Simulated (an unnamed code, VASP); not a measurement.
**MgO in VASP and in the unnamed code**

INCAR

```
PREC = Accurate
ENCUT = 520
EDIFF = 1E-6
ISMEAR = 0
SIGMA = 0.05
LREAL = False
LASPH = True
NELM = 100
ALGO = Normal
ISIF = 2
LWAVE = False
LCHARG = True
GGA = CA
LELF = True
LVHAR = True
NBANDS = 26
```

Contents of KPOINTS:

```
Automatic mesh
0
Gamma
  6 6 6
```

The input POSCAR:

```
MgO
1.0
    4.1607146133      0.0000000000      0.0000000000
    0.0000000000     -4.1607146133      0.0000000000
    0.0000000000      0.0000000000     -4.1607146133
Mg O
4 4
Direct
   -0.0176746333      1.0176746333      1.0249957062
    0.5000000000      0.5000000000      1.0000000000
    0.5000000000      1.0000000000      0.5000000000
    0.0000000000      0.5000000000      0.5000000000
    0.5000000000      0.0000000000      0.0000000000
    0.0000000000      0.5000000000      0.0000000000
    0.0000000000      0.0000000000      0.5000000000
    0.5000000000      0.5000000000      0.5000000000
```

Input for the unnamed code:

```yaml
crystal:
  lattice:
    - [4.1607146133, 0.0, 0.0]
    - [0.0, -4.1607146133, 0.0]
    - [0.0, 0.0, -4.1607146133]
  atoms:
    - { symbol: Mg, position: [-0.0176746333, 1.0176746333, 1.0249957062] }
    - { symbol: Mg, position: [0.5, 0.5, 1.0] }
    - { symbol: Mg, position: [0.5, 1.0, 0.5] }
    - { symbol: Mg, position: [0.0, 0.5, 0.5] }
    - { symbol: O, position: [0.5, 0.0, 0.0] }
    - { symbol: O, position: [0.0, 0.5, 0.0] }
    - { symbol: O, position: [0.0, 0.0, 0.5] }
    - { symbol: O, position: [0.5, 0.5, 0.5] }
basis:
  ecutwfc: 420
kpoints:
  mp_grid: { grid: [6, 6, 6] }
hamiltonian:
  xc: lda
  pseudopotentials: { kind: paw, paw: { folder: soft_1 } }
scf:
  occupations: { method: gaussian, width: 0.05 }
output:
  forces: true
  stress: true
  eigenvalues: true
```

Alike in both runs: task single point; functional LDA; k mesh 6 × 6 × 6; occupations gaussian, width 0.05 eV; no spin polarisation.

|  | VASP | unnamed code |
| --- | --- | --- |
| version | VASP 6.6.1 | unnamed code |
| potentials or method | VASP PAW LDA potentials, release 64 (Mg, O), cutoff 520 eV | scalar-relativistic, plane waves, PAW |
| valence electrons in the cell | 32 | 64 |

The unnamed code gave:

| Quantity | Value |
| --- | --- |
| gap on the k mesh at the Fermi level (eV) | 5.02 |
| least direct gap on the mesh (eV) | 5.02 |
| pressure (GPa) | 0.7 |
| traceless stress, the component that is largest in VASP (GPa) | 0.34 |
| rms of the force components (eV/Å) | 0.358 |

Question: Which values does VASP return?

Answer: gap on the k mesh at the Fermi level (eV): 5.02; least direct gap on the mesh (eV): 5.02; pressure (GPa): -1.1; traceless stress, the component that is largest in VASP (GPa): 0.35; rms of the force components (eV/Å): 0.366.

LDA's correlation is that of Perdew and Zunger in VASP and of Perdew and Wang (1992) in the unnamed code. Atom by atom the forces differ by 0.009 eV/Å (rms over components). VASP's potentials hold 32 valence electrons a cell and the unnamed code's 64, so a difference there can come from the potentials and not from the codes.

Time and hardware:

- unnamed code: 15 s of wall time on 2 threads of an Arm Neoverse N1, started by `dft run input.yaml --threads 2 --pin off --max-ram 4096MiB --backend cpu --events-out ev --progress --plain --runs-dir out`.

Each time is that of a single run on a shared host, so it is rough. A run may also have computed things that aren't shown. The unnamed code was a development build.
